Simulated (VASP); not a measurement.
MoSeS, 3 atoms in the cell. The cell holds a slab with vacuum, 3 atoms: a = 3.131 Å, b = 3.131 Å, c = 24.540 Å, α = 90.00°, β = 90.00°, γ = 120.00°. 

| Item | Value |
| --- | --- |
| Program | VASP 6.6.1 |
| Task | single point |
| Functional | PBEsol |
| Dispersion | D4 |
| Potentials or basis | VASP PAW PBE potentials, release 64 (S, Mo_sv, Se) |
| Cutoff | 400 eV |
| k mesh | 12 × 12 × 1 |
| Occupations | gaussian, width 0.04 eV |
| Spin | no spin polarisation |
| Dipole correction | yes |
| Further INCAR settings | ALGO = Normal; EDIFF = 1e-06; NBANDS = 20; NELMDL = -8 |

Potentials or basis: VASP PAW PBE potentials, release 64 (S, Mo_sv, Se).

Command:

```bash
$ cat potpaw_PBE.64/S/POTCAR potpaw_PBE.64/Mo_sv/POTCAR potpaw_PBE.64/Se/POTCAR > POTCAR
$ mpirun -np 1 vasp_std > vasp.out
```

Hardware: 1 thread of Intel(R) Xeon(R) Processor (Emerald Rapids), on a shared host.

Estimate the wall time of this run.

Run time: 80 s on 1 thread of Intel(R) Xeon(R) Processor (Emerald Rapids), on a shared host, peak memory 0.27 GiB. Counts: scf iterations 26, k points 19.
